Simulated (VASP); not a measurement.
# GaAs (F-43m) in VASP: vibrations by perturbation theory with LDA

Aim: the vibrations by perturbation theory of GaAs with LDA.

All numbers are computed with VASP 6.6.1; they aren't measurements. Logs are shortened: lines on timing, memory, paths and dates and some standing lists are left out, and cuts for length are marked.

## 1. The cell of the first run

It takes space group F-43m (No. 216, cubic). The conventional cell has a = 5.654 Å, b = 5.654 Å, c = 5.654 Å, α = 90.00°, β = 90.00°, γ = 90.00°. Ga (site symmetry -43m) has 4 As at 2.45 Å within 3.2 Å. As (site symmetry -43m) has 4 Ga at 2.45 Å within 3.2 Å.

## 2. Vibrations by perturbation theory, LDA

INCAR reads:

```
SYSTEM = GaAs
  PREC = Accurate
  ENCUT = 500
  EDIFF = 1E-8
  ISMEAR = 0
  SIGMA = 0.01
  LREAL = .FALSE.
  LASPH = .TRUE.
  NELM = 120
  ALGO = Normal
  ISIF = 2
  LWAVE = .FALSE.
  LCHARG = .TRUE.
  NBANDS = 16
  IBRION = 8
  NSW = 1
  GGA_COMPAT = .FALSE.
```

KPOINTS reads:

```
regular mesh
0
G
  6 6 6
  0 0 0
```

POSCAR reads:

```
GaAs
1.0
    0.0000000000      2.8268500000      2.8268500000
    2.8268500000      0.0000000000      2.8268500000
    2.8268500000      2.8268500000      0.0000000000
Ga As
1 1
Direct
    0.0000000000      0.0000000000      0.0000000000
    0.2500000000      0.2500000000      0.2500000000
```

Potentials or basis: VASP PAW LDA potentials, release 64 (Ga_d, As).

The run is started by

```
cat potpaw_LDA.64/Ga_d/POTCAR potpaw_LDA.64/As/POTCAR > POTCAR
mpirun -np 1 vasp_std > vasp.out
```

OUTCAR:

```text
SYSTEM = GaAs
   PREC = Accurate
   ENCUT = 500
   EDIFF = 1E-8
   ISMEAR = 0
   LREAL = .FALSE.
   LASPH = .TRUE.
   NELM = 120
   ISIF = 2
   IBRION = 8
   NSW = 1

 ion  position               nearest neighbor table
   1  0.000  0.000  0.000-   2 2.45   2 2.45   2 2.45   2 2.45
   2  0.250  0.250  0.250-   1 2.45   1 2.45   1 2.45   1 2.45

  LATTYP: Found a face centered cubic cell.
 ALAT       =     5.6537000000

  Lattice vectors:

 A1 = (   0.0000000000,   2.8268500000,   2.8268500000)
 A2 = (   2.8268500000,   0.0000000000,   2.8268500000)
 A3 = (   2.8268500000,   2.8268500000,   0.0000000000)

Analysis of symmetry for initial positions (statically):
=====================================================================
 Subroutine PRICEL returns:
 Original cell was already a primitive cell.

 Routine SETGRP: Setting up the symmetry group for a
 face centered cubic supercell.

 Subroutine GETGRP returns: Found 24 space group operations
 (whereof 24 operations were pure point group operations)
 out of a pool of 48 trial point group operations.

The static configuration has the point symmetry T_d .

Analysis of symmetry for dynamics (positions and initial velocities):
=====================================================================
 Subroutine PRICEL returns:
 Original cell was already a primitive cell.

 Routine SETGRP: Setting up the symmetry group for a
 face centered cubic supercell.

 Subroutine GETGRP returns: Found 24 space group operations
 (whereof 24 operations were pure point group operations)
 out of a pool of 48 trial point group operations.

The dynamic configuration has the point symmetry T_d .

 Subroutine INISYM returns: Found 24 space group operations
 (whereof 24 operations are pure point group operations),
 and found     1 'primitive' translations

----------------------------------------------------------------------------------------

                                     Primitive cell

  volume of cell :      45.1792

  direct lattice vectors                    reciprocal lattice vectors
     0.000000000  2.826850000  2.826850000    -0.176875321  0.176875321  0.176875321
     2.826850000  0.000000000  2.826850000     0.176875321 -0.176875321  0.176875321
     2.826850000  2.826850000  0.000000000     0.176875321  0.176875321 -0.176875321

  length of vectors
     3.997769609  3.997769609  3.997769609     0.306357042  0.306357042  0.306357042

  position of ions in fractional coordinates (direct lattice)
     0.000000000  0.000000000  0.000000000
     0.250000000  0.250000000  0.250000000

  ion indices of the primitive-cell ions
   primitive index   ion index
                 1           1
                 2           2

----------------------------------------------------------------------------------------

 KPOINTS: regular mesh

Automatic generation of k-mesh.
 Grid dimensions read from file:
 generate k-points for:    6    6    6

 Generating k-lattice:

  Cartesian coordinates                     Fractional coordinates (reciprocal lattice)
    -0.029479220  0.029479220  0.029479220     0.166666667  0.000000000  0.000000000
     0.029479220 -0.029479220  0.029479220     0.000000000  0.166666667  0.000000000
     0.029479220  0.029479220 -0.029479220     0.000000000  0.000000000  0.166666667

  Length of vectors
     0.051059507  0.051059507  0.051059507

  Shift w.r.t. Gamma in fractional coordinates (k-lattice)
     0.000000000  0.000000000  0.000000000

 Subroutine IBZKPT returns following result:
 ===========================================

 Found     16 irreducible k-points:

 Following reciprocal coordinates:
            Coordinates               Weight
  0.000000  0.000000  0.000000      1.000000
  0.166667  0.000000  0.000000      8.000000
  0.333333  0.000000  0.000000      8.000000
  0.500000  0.000000  0.000000      4.000000
  0.166667  0.166667  0.000000      6.000000
  0.333333  0.166667  0.000000     24.000000
[... 8 lines left out ...]
 -0.333333  0.333333  0.166667     24.000000
 -0.333333  0.500000  0.166667     12.000000
   k-points           NKPTS =     16   k-points in BZ     NKDIM =     16   number of bands    NBANDS=     16
   number of dos      NEDOS =    301   number of ions     NIONS =      2
   total plane-waves  NPLWV =  27000
   dimension x,y,z NGX =    30 NGY =   30 NGZ =   30
   dimension x,y,z NGXF=    60 NGYF=   60 NGZF=   60
   ions per type =               1   1
   NGX,Y,Z   is equivalent  to a cutoff of  12.48, 12.48, 12.48 a.u.
   NGXF,Y,Z  is equivalent  to a cutoff of  24.95, 24.95, 24.95 a.u.
 SYSTEM =  GaAs
   PREC   = accura    normal or accurate (medium, high low for compatibility)
   ISTART =      0    job   : 0-new  1-cont  2-samecut
   ICHARG =      2    charge: 1-file 2-atom 10-const
   ISPIN  =      1    spin polarized calculation?
   LNONCOLLINEAR =      F non collinear calculations
   LSORBIT =      F    spin-orbit coupling
   LASPH  =      T    aspherical Exc in radial PAW
   ENCUT  =  500.0 eV  36.75 Ry    6.06 a.u.   7.29  7.29  7.29*2*pi/ulx,y,z
   NELM   =    120;   NELMIN=  2; NELMDL= -5     # of ELM steps
   EDIFF  = 0.1E-07   stopping-criterion for ELM
   LREAL  =      F    real-space projection
   EDIFFG = 0.1E-06   stopping-criterion for IOM
   NSW    =      1    number of steps for IOM
   IBRION =      8    ionic relax: 0-MD 1-quasi-New 2-CG
   NFREE  =      0    steps in history (QN), initial steepest desc. (CG)
   ISIF   =      2    stress and relaxation
   ISYM   =      2    0-nonsym 1-usesym 2-fastsym
   POTIM  = 0.5000    time-step for ionic-motion
   TEBEG  =    0.0;   TEEND  =   0.0 temperature during run
   PSTRESS=    0.0 pullay stress
   NELECT =      18.0000    total number of electrons
   NUPDOWN=      -1.0000    fix difference up-down
   EMIN   =  10.00;   EMAX   =-10.00  energy-range for DOS
   EFERMI =   0.00;   METHOD = LEGACY
   ISMEAR =     0;   SIGMA  =   0.01  broadening in eV -4-tet -1-fermi 0-gaus
   EFERMI_NEDOS =   21; number of points for ismear=-14 and -15
   IALGO  =     38    algorithm
   IMIX   =      4    mixing-type and parameters
     AMIX     =   0.40;   BMIX     =  1.00
     AMIX_MAG =   1.60;   BMIX_MAG =  1.00
  volume/ion in A,a.u.               =      22.59       152.44
  Fermi-wavevector in a.u.,A,eV,Ry     =   1.204628  2.276417 19.743799  1.451128
  Thomas-Fermi vector in A             =   2.340347
   LORBIT       =      0    0 simple, 1 ext, 2 COOP (PROOUT), +10 PAW based schemes
   GGA     = CA    functional components
   LHFCALC =     F    Hartree Fock is set to
   AEXX    =    0.0000 exact exchange contribution
   IVDW    =     0    specifies the selected vdW correction
   LEPSILON=     F    determine dielectric tensor
   LRPA    =     F    only Hartree local field effects (RPA)
 non-spin polarized calculation
 Gauss-broadening in eV      SIGMA  =   0.01
  energy-cutoff  :      500.00
  volume of cell :       45.18
 maximum number of plane-waves:      1167
 NGX is ok and might be reduce to    30

--------------------------------------- Ionic step        1  -------------------------------------------

 number of electron      17.9999995 magnetization

 Free energy of the ion-electron system (eV)
  ---------------------------------------------------
  ext. energy  EPLUGINS =         0.00000000
  ---------------------------------------------------
  free energy    TOTEN  =        -9.60958523 eV

  energy without entropy =       -9.60958523  energy(sigma->0) =       -9.60958523

 E-fermi :   3.8923     XC(G=0):  -9.9096

 val. band max:        3.8106935090   @ k =   0.0000   0.0000   0.0000
 cond. band min:       4.1383947223   @ k =   0.0000   0.0000   0.0000
 fundamental gap:      0.3277012133
 Fermi energy:         3.8922983217

 k-point     1 :       0.0000    0.0000    0.0000
  band No.  band energies     occupation
      1     -11.1310      2.00000
      2     -11.1310      2.00000
      3     -11.1310      2.00000
      4     -11.0532      2.00000
      5     -11.0532      2.00000
      6      -8.9548      2.00000
[... 283 lines left out ...]
      5     -11.0462      2.00000
      6      -6.4041      2.00000
[... 8 lines left out ...]
     15      15.9568      0.00000
     16      17.0353      0.00000

------------------------ aborting loop because EDIFF is reached ----------------------------------------

  FORCE on cell =-STRESS in cart. coord.  units (eV):
  Direction    XX          YY          ZZ          XY          YZ          ZX
  --------------------------------------------------------------------------------------
  -------------------------------------------------------------------------------------
  Total       -0.4651229     -0.4651229     -0.4651229      0.0000000      0.0000000      0.0000000
  in kB      -16.4945334    -16.4945334    -16.4945334      0.0000000      0.0000000      0.0000000
  external PRESSURE =     -16.4945334 kB  Pullay stress =       0.0000000 kB

 VOLUME and BASIS-vectors are now :
 -----------------------------------------------------------------------------
  energy-cutoff  :      500.00
  volume of cell :       45.18
      direct lattice vectors                 reciprocal lattice vectors
     0.000000000  2.826850000  2.826850000    -0.176875321  0.176875321  0.176875321
     2.826850000  0.000000000  2.826850000     0.176875321 -0.176875321  0.176875321
     2.826850000  2.826850000  0.000000000     0.176875321  0.176875321 -0.176875321

 POSITION                                       TOTAL-FORCE (eV/Angst)
 -----------------------------------------------------------------------------------
      0.00000      0.00000      0.00000         0.000000      0.000000      0.000000
      1.41342      1.41342      1.41342        -0.000000     -0.000000     -0.000000
 -----------------------------------------------------------------------------------
    total drift:                               -0.000000     -0.000000     -0.000000

  FREE ENERGIE OF THE ION-ELECTRON SYSTEM (eV)
  ---------------------------------------------------
  free  energy   TOTEN  =        -9.6095852309 eV

  energy  without entropy=       -9.6095852309  energy(sigma->0) =       -9.60958523

[... ionic steps 2 to 3 ...]

--------------------------------------- Ionic step        4  -------------------------------------------

------------------------ aborting loop because EDIFF is reached ----------------------------------------

[... ionic steps 5 to 6 ...]

--------------------------------------- Ionic step        7  -------------------------------------------

 Free energy of the ion-electron system (eV)
  ---------------------------------------------------
  ---------------------------------------------------
  free energy    TOTEN  =        -0.04460784 eV

  energy without entropy =       -0.04460784

------------------------ aborting loop because EDIFF is reached ----------------------------------------

 INTERNAL STRAIN TENSOR  FOR ION    2  DIRECTION 1   (eV/Angst):
 -----------------------------------------------------------------------------
     0.01951  0.00000  0.00000
     0.00000 -0.00746 -6.32561
     0.00000 -6.32561 -0.00746

 INTERNAL STRAIN TENSOR FOR ION    2 for displacements in x,y,z  (eV/Angst):
          X           Y           Z          XY          YZ          ZX
  --------------------------------------------------------------------------------
  x     0.00000     0.00000    -0.00000     0.00000    -6.32561     0.00000
  y     0.00000     0.00000    -0.00000     0.00000     0.00000    -6.32561
  z     0.00000    -0.00000     0.00000    -6.32561     0.00000     0.00000

 SECOND DERIVATIVES (NOT SYMMETRIZED)
 ------------------------------------
               1X          1Y          1Z          2X          2Y          2Z
  1X    -9.100259    0.000000    0.000000    9.100259    0.000000    0.000000
  1Y     0.000000   -9.100259    0.000000    0.000000    9.100259    0.000000
  1Z     0.000000    0.000000   -9.100259    0.000000    0.000000    9.100259
  2X     9.150863    0.000000    0.000000   -9.150863    0.000000    0.000000
  2Y     0.000000    9.150863    0.000000    0.000000   -9.150863    0.000000
  2Z     0.000000    0.000000    9.150863    0.000000    0.000000   -9.150863

 Eigenvectors and eigenvalues of the dynamical matrix
 ----------------------------------------------------

   1 f  =    7.858113 THz    49.373982 2PiTHz  262.118444 cm-1    32.498531 meV
             X         Y         Z           dx          dy          dz
      0.000000  0.000000  0.000000    -0.718740    0.000000    0.000000
      1.413425  1.413425  1.413425     0.695279    0.000000    0.000000
[... 21 lines left out ...]
   6 f/i=    0.010888 THz     0.068411 2PiTHz    0.363182 cm-1     0.045029 meV
             X         Y         Z           dx          dy          dz
      0.000000  0.000000  0.000000    -0.695279    0.000000    0.000000
      1.413425  1.413425  1.413425    -0.718740    0.000000    0.000000

--------------------------------------------------------------------------------------------------------

 ELASTIC MODULI CONTR FROM IONIC RELAXATION (kBar)
 Direction    XX          YY          ZZ          XY          YZ          ZX
 --------------------------------------------------------------------------------
 XX          -0.0000     -0.0000     -0.0000     -0.0000      0.0000     -0.0000
 YY          -0.0000     -0.0000     -0.0000      0.0000      0.0000     -0.0000
 ZZ          -0.0000     -0.0000     -0.0000     -0.0000      0.0000     -0.0000
 XY          -0.0000      0.0000     -0.0000   -153.3053      0.0000      0.0000
 YZ           0.0000      0.0000      0.0000      0.0000   -153.3053      0.0000
 ZX          -0.0000     -0.0000     -0.0000      0.0000      0.0000   -153.3053
 --------------------------------------------------------------------------------
```

Run time: 83 s. Hardware: 1 thread of Intel Xeon 8481C, shared host; peak memory 0.22 GiB.

Results:

| Item | Value |
| --- | --- |
| Highest phonon frequency at Γ, LO-TO splitting left out | 262 cm⁻¹ |

Phonon frequencies in cm⁻¹ (negative: imaginary):
```csv
q point,frequencies
"(0.000, 0.000, 0.000)",0 0 0 262 262 262
```

Caveat: the cell stands under pressure or tension, which shifts response properties.
